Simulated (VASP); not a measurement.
## Ge8H3N: single point with PBEsol

The system is Ge8H3N, a slab with vacuum.

```
H Ge N
1.0
     8.00445    0.00000    0.00000
     4.00222    6.93206    0.00000
     0.00000    0.00000   18.17475
H Ge N
6 16 2
Direct
  0.16667 0.16667 0.05502
  0.66667 0.16667 0.05502
  0.16667 0.66667 0.05502
  0.66667 0.66667 0.05502
  0.02352 0.48098 0.44400
  0.50430 0.49449 0.44340
  0.16667 0.16667 0.14030
  0.66667 0.16667 0.14030
  0.16667 0.66667 0.14030
  0.66667 0.66667 0.14030
  0.83279 0.33303 0.18481
  0.33215 0.33400 0.18199
  0.82823 0.83590 0.18721
  0.33169 0.83351 0.18370
  0.85617 0.30782 0.31814
  0.34957 0.32900 0.31543
  0.87967 0.82433 0.32348
  0.33107 0.83157 0.31808
  0.01725 0.00060 0.39114
  0.53047 0.97980 0.32337
  0.01348 0.48525 0.35858
  0.51736 0.49460 0.35815
  0.68449 0.05592 0.58608
  0.65190 0.06155 0.52703
```

```
Program                : VASP 6.6.1
Task                   : single point
Functional             : PBEsol
Potentials or basis    : VASP PAW PBE potentials, release 64 (H, Ge_d, N)
Cutoff                 : 520 eV
k mesh                 : 2 × 2 × 1
Occupations            : gaussian, width 0.05 eV
Spin                   : no spin polarisation
Dipole correction      : no
Further INCAR settings : LREAL = Auto; ALGO = Normal; EDIFF = 1e-07; NBANDS = 138
```

- Largest force: 1.887 eV/Å
- Band gap on the k mesh: 0.22 eV

Forces on the atoms (eV/Å):
```
H    0.040 -0.014 -0.001
H    0.017 -0.064  0.009
H   -0.052  0.040 -0.080
H    0.061  0.022 -0.028
H    0.000  0.000 -0.021
H    0.002  0.000 -0.020
Ge  -0.015 -0.045 -0.011
Ge   0.084  0.045 -0.039
Ge  -0.107  0.106  0.008
Ge  -0.026 -0.087  0.148
Ge   0.000  0.000  0.002
Ge   0.001  0.000 -0.001
Ge   0.000  0.000 -0.004
Ge  -0.001  0.001 -0.001
Ge   0.003  0.004 -0.003
Ge   0.001 -0.003 -0.004
Ge  -0.002 -0.001  0.003
Ge   0.008 -0.001 -0.004
Ge  -0.001 -0.001  0.004
Ge   0.000 -0.001  0.000
Ge   0.003 -0.002  0.022
Ge  -0.003  0.000  0.020
N    0.404 -0.066  1.842
N   -0.415  0.068 -1.839
```

Levels at points of the mesh, in eV from the valence-band top:
```
           k point  band 116  band 117  band 118  band 119  band 120  band 121  band 122  band 123  band 124  band 125
(0.00, 0.00, 0.00)     -0.99     -0.69     -0.63     -0.15      0.00      0.22      0.97      1.12      1.29      1.37
(0.50, 0.00, 0.00)     -1.56     -1.55     -0.83     -0.71     -0.60      0.69      1.74      1.81      2.05      2.13
(0.50, 0.50, 0.00)     -1.63     -1.55     -0.83     -0.64     -0.59      0.63      1.75      1.96      2.05      2.15
(0.00, 0.50, 0.00)     -1.60     -1.59     -0.78     -0.68     -0.63      0.60      1.74      1.90      2.00      2.16
```

Wall time 38 min on 1 thread of Intel Xeon 8259CL, with other jobs on the host, peak memory 1.1 GiB.

Caveat: the k points lie up to 0.45 Å⁻¹ apart; the standard files for N, O and F lose accuracy on very short bonds; there is no dipole correction, which matters where the two faces differ; the PAW data sets were made with another functional, which shifts forces and pressure a little.
